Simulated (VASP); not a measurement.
Mo: single point with PBE

Mo, a wire with vacuum:

```
Mo
1.0
    11.60000    0.00000    0.00000
     0.00000    9.30000    0.00000
     0.00000    0.00000    4.92664
Mo
4
Direct
  0.38851 0.50000 0.00000
  0.38851 0.50000 0.50000
  0.61149 0.50000 0.00000
  0.61149 0.50000 0.50000
```

| Item | Value |
| --- | --- |
| Program | VASP 6.6.1 |
| Task | single point |
| Functional | PBE |
| Potentials or basis | VASP PAW PBE potentials, release 64 (Mo_sv) |
| Cutoff | 520 eV |
| k mesh | 1 × 1 × 13 |
| Occupations | gaussian, width 0.05 eV |
| Spin | collinear spin |
| Starting moments | [1.5, 1.5, 1.5, 1.5] μB |
| Dipole correction | no |
| Further INCAR settings | ALGO = Normal; EDIFF = 1e-07; NBANDS = 40 |

```yaml
Largest_force: 2.377 eV/Å
Net_moment: 0.95 μB per cell
Site_moments: Mo +0.17 μB
Valence_electrons_inside_the_program's_atomic_spheres: Mo 12.48
```

Forces on the atoms (eV/Å):
```
Mo   2.377  0.000  0.000
Mo   2.377  0.000  0.000
Mo  -2.377  0.000  0.000
Mo  -2.377  0.000  0.000
```

Levels at points of the mesh, in eV from the Fermi level:
Spin up:
```csv
k point,band 26,band 27,band 28,band 29,band 30,band 31
"(0.00, 0.00, 0.00)",-0.43,-0.38,-0.06,0.34,0.63,1.37
```
Spin down:
| k point | band 25 | band 26 | band 27 | band 28 | band 29 | band 30 |
| --- | --- | --- | --- | --- | --- | --- |
| (0.00, 0.00, 0.00) | -0.95 | -0.35 | -0.22 | 0.18 | 0.58 | 0.73 |

Run time: 13 min on 1 thread of Intel(R) Xeon(R) Platinum 8375C CPU @ 2.90GHz (Ice Lake), with other jobs on the host, peak memory 0.82 GiB.

Caveat: a moment this small can come from the mesh or the smearing.
